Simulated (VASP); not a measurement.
A run of VASP 6.6.1 is set up as follows.

Contents of INCAR:

```
ALGO = Normal
EDIFF = 1E-6
ENCUT = 600
GGA = PE
GGA_COMPAT = False
ISIF = 2
ISMEAR = 0
LASPH = True
LCHARG = False
LREAL = False
LWAVE = False
NBANDS = 11
NELM = 120
PREC = Accurate
SIGMA = 0.05
```

Contents of KPOINTS:

```
k-points
0
Gamma
  8 8 8
```

Contents of POSCAR:

```
MgS
1.0
    0.0000000000      2.6016500000      2.5626252500
    2.6016500000      0.0000000000      2.5626252500
    2.6016500000      2.6016500000      0.0000000000
Mg S
1 1
Direct
    0.0000000000      0.0000000000      0.0000000000
    0.5000000000      0.5000000000      0.5000000000
```

Potentials or basis: VASP PAW PBE potentials, release 64 (Mg, S).

Run with:

```console
$ cat potpaw_PBE.64/Mg/POTCAR potpaw_PBE.64/S/POTCAR > POTCAR
$ mpirun -np 1 vasp_std > vasp.out
```

Q: Predict the pressure.

A: 2.1 GPa.

Q: Predict the band gap on the k mesh.

A: 2.74 eV (least direct gap 3.81 eV).

Stress tensor (GPa, compression positive):
```
1.56 0.00 0.00
0.00 1.56 0.00
0.00 0.00 3.32
```

Caveat: the cell differs from its parent crystal (strain +0.000 along x and y, -0.015 along z). A k mesh can miss the band edges.

The PBE single point behind this (2 atoms in its input) took 20 s on one MPI rank of Intel Xeon Platinum 8375C (Ice Lake). The host was shared with other jobs.
